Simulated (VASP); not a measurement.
Set up this calculation in VASP 6.6.1, as the native input.

* Task: single point
* Functional: LDA
* Potentials or basis: VASP PAW LDA potentials, release 64 (Si, C)
* Cutoff: 520 eV
* k mesh: 1 × 1 × 1, shifted
* Occupations: fermi-dirac, width 0.01 eV
* Spin: no spin polarisation
* Dipole correction: no
* Further INCAR settings: LREAL = Auto; ALGO = Normal; EDIFF = 1e-06; NBANDS = 88

The structure of Si16C17 (a cell with a defect) lies in POSCAR:

```
Si16C17
1.0
    6.1879230256      0.0000000581      0.0000000000
   -3.0939615631      5.3588985078      0.0000000000
    0.0000000000      0.0000000000     10.1287833594
Si C
16 17
Direct
    0.3300099971      0.1557769020      0.9401658984
    0.1572818428      0.3255494443      0.4282720682
   -0.0041193766     -0.0097453809      0.6864411207
    0.0006752469      0.0038348691      0.1842336408
    0.3281388221      0.6641437012      0.9436946012
    0.1664220981      0.8329748720      0.4333633625
   -0.0035861665      0.4900243207      0.6888839909
    0.0001144208      0.5012489013      0.1853749318
    0.8318940124      0.1609075166      0.9366655070
    0.6690705854      0.3236388640      0.4265854244
    0.4987927954     -0.0145400100      0.6853929906
    0.5019491955      0.0046289241      0.1836338902
    0.8397789822      0.6655059775      0.9431223084
    0.6706820957      0.8444238540      0.4326406093
    0.4949218140      0.4875897111      0.7334493353
    0.5049545266      0.5095479198      0.1885650000
    0.3284233399      0.1459516023      0.7555099303
    0.1652422550      0.3364112378      0.2445415128
    0.0074830799      0.0016182017      0.4977246764
    0.0000011721     -0.0009106967      0.0004846707
    0.3203380778      0.6596931164      0.7611421122
    0.1661560960      0.8362651463      0.2467076265
    0.0006622653      0.4977435418      0.4992549566
   -0.0028562443      0.4933726620      0.0025929772
    0.8311710543      0.1561812853      0.7493811834
    0.6689538231      0.3368092331      0.2431144650
    0.4969867589      0.0019104167      0.4972197819
    0.4998729454     -0.0020685311      0.0003371370
    0.8457475667      0.6632103030      0.7589360584
    0.6733801808      0.8514553477      0.2425930521
    0.5086214565      0.5005439155      0.4523519560
    0.4997806151      0.4973183686      0.0000846272
    0.5502232831      0.6092012369      0.5768404629
```

These files were run (other wordings do the same):

INCAR

```
PREC = Accurate
ENCUT = 520
EDIFF = 1E-6
ISMEAR = -1
SIGMA = 0.01
LREAL = Auto
LASPH = True
NELM = 120
ALGO = Normal
ISIF = 2
LWAVE = False
LCHARG = False
NBANDS = 88
GGA_COMPAT = False
```

KPOINTS

```
Automatic mesh
0
Gamma
  1 1 1
  0.25 0.25 0.25
```

Potentials or basis: VASP PAW LDA potentials, release 64 (Si, C).

The run is started by

```console
$ cat potpaw_LDA.64/Si/POTCAR potpaw_LDA.64/C/POTCAR > POTCAR
$ mpirun -np 1 vasp_std > vasp.out
```

Results of the run:

| Item | Value |
| --- | --- |
| Pressure | -1.2 GPa |
| Largest force | 0.848 eV/Å |
| Band gap on the k mesh | 0.55 eV |

Caveat: the k points lie up to 0.59 Å⁻¹ apart.

Run time: 5.5 min on 1 thread of Intel(R) Xeon(R) Processor (Emerald Rapids) (shared host), peak memory 0.38 GiB.
